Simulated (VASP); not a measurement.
# YHg: electric field gradients with r2SCAN

YHg:

```
Y Hg
1.0
     2.73078    0.00000    0.00000
     0.00000    2.73078    0.00000
     0.00000    0.00000    2.73078
Y Hg
1 1
Direct
  0.50000 0.50000 0.50000
  0.00000 0.00000 0.00000
```

```json
{
  "Program": "VASP 6.6.1",
  "Task": "electric field gradients",
  "Functional": "r2SCAN",
  "Potentials or basis": "VASP PAW PBE potentials, release 64 (Y_sv, Hg)",
  "Cutoff": "440 eV",
  "k mesh": "10 × 10 × 10",
  "Occupations": "fermi-dirac, width 0.05 eV",
  "Spin": "no spin polarisation",
  "Dipole correction": "no",
  "Further INCAR settings": "ALGO = Normal; EDIFF = 1e-08; NBANDS = 18"
}
```

```json
{
  "Pressure": "473.6 GPa",
  "Band gap on the k mesh": "zero (an odd number of electrons rules out a gap without spin polarisation)",
  "Largest electric field gradient by atom": "under 0.05 V/Å² on every atom"
}
```

Levels at points of the mesh, in eV from the Fermi level:
```tsv
k point	band 9	band 10	band 11	band 12	band 13	band 14	band 15	band 16
(0.00, 0.00, 0.00)	-11.78	-11.78	-0.03	-0.03	8.99	8.99	8.99	11.45
(0.50, 0.00, 0.00)	-10.77	-5.69	-3.84	-3.00	0.20	0.20	6.63	12.07
(0.50, 0.50, 0.00)	-9.67	-6.25	1.78	2.35	2.35	7.47	7.47	10.84
(0.50, 0.50, 0.50)	-9.55	-6.67	-6.67	-6.67	1.01	11.54	11.54	16.14
```

Wall time 71 s on 1 thread of Intel Xeon 8481C (shared host), peak memory 0.16 GiB.

Caveat: the cell stands under pressure; the PAW data sets were made with another functional, which shifts forces and pressure a little; spin-orbit coupling is left out, which moves the levels of the heavy elements.
